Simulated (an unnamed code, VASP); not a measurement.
HgTe: VASP beside the unnamed code

Contents of INCAR:

```
SYSTEM = HgTe
PREC     = Accurate       ! precision mode
ENCUT    = 520            ! plane-wave cutoff, eV
EDIFF    = 1E-6           ! SCF threshold, eV
ISMEAR   = 0              ! smearing method
SIGMA    = 0.15           ! smearing width, eV
LREAL    = .False.        ! projectors in reciprocal space
LASPH    = .True.         ! aspherical terms in the spheres
NELM     = 60             ! most SCF steps
ALGO     = Normal         ! electronic algorithm
ISIF     = 2              ! what is computed and relaxed
LWAVE    = .False.        ! write WAVECAR
LCHARG   = .False.        ! write CHGCAR
GGA      = PS             ! functional
NBANDS   = 16             ! bands
```

File KPOINTS:

```
Automatic mesh
0
Gamma
  18 18 18
  0 0 0
```

File POSCAR:

```
HgTe
1.0
    0.0000000000      3.0031502612      3.0031502612
    3.0031502612      0.0000000000      3.0031502612
    3.0031502612      3.0031502612      0.0000000000
Hg Te
1 1
Direct
    0.0000000000      0.0000000000      0.0000000000
    0.4855813841      0.4855813841      0.4855813841
```

Input for the unnamed code:

```yaml
crystal:
  lattice:
    - [0.0, 3.0031502612, 3.0031502612]
    - [3.0031502612, 0.0, 3.0031502612]
    - [3.0031502612, 3.0031502612, 0.0]
  atoms:
    - { symbol: Hg, position: [0.0, 0.0, 0.0] }
    - { symbol: Te, position: [0.4855813841, 0.4855813841, 0.4855813841] }
basis:
  ecutwfc: 420
kpoints:
  mp_grid: { grid: [18, 18, 18] }
hamiltonian:
  xc: pbesol
scf:
  occupations: { method: gaussian, width: 0.15 }
output:
  forces: true
  stress: true
  eigenvalues: true
```

Change from the starting cell: all Te atoms moved -0.150 Å, as atom 2 along Cartesian [1 1 1].

Alike in both runs: task single point; functional PBEsol; k mesh 18 × 18 × 18; occupations gaussian, width 0.15 eV; no spin polarisation.

```csv
,VASP,unnamed code
version,VASP 6.6.1,unnamed code
potentials or method,"VASP PAW PBE potentials, release 64 (Hg, Te), cutoff 520 eV","scalar-relativistic, plane waves, PAW"
valence electrons in the cell,18,36
```

|  | VASP | unnamed code | unnamed code less VASP |
| --- | --- | --- | --- |
| gap on the k mesh at the Fermi level (eV) | none | none | - |
| pressure (GPa) | 0.6 | 0.4 | -0.21 |
| traceless stress, the component that is largest in VASP (GPa) | -0.11 | -0.10 | +0.004 |
| rms of the force components (eV/Å) | 0.202 | 0.198 | -0.0037 |

VASP's potentials were made for PBE, not for PBEsol. Atom by atom the forces differ by 0.004 eV/Å (rms over components). A gap of «none» marks a metal or a gap that the smearing closes. VASP's potentials hold 18 valence electrons a cell and the unnamed code's 36, so a difference there can come from the potentials and not from the codes.

Spin-orbit coupling is off throughout.

Run times:

|  | VASP | unnamed code |
| --- | --- | --- |
| wall time | not given | 33 s |
| run on | 1 core | 1 thread |
| processor | AMD EPYC 7R13 | Intel Xeon Platinum 8375C (Ice Lake) |
| launch command | `mpirun -np 1 vasp_std > vasp.out` | `dft run input.yaml --threads 1 --pin off --max-ram 2560MiB --backend cpu --events-out ev --progress --plain --runs-dir out` |

Each run was timed once on a host shared with other jobs, which can slow it. A time includes anything else that the run computed. The unnamed code was a development build.
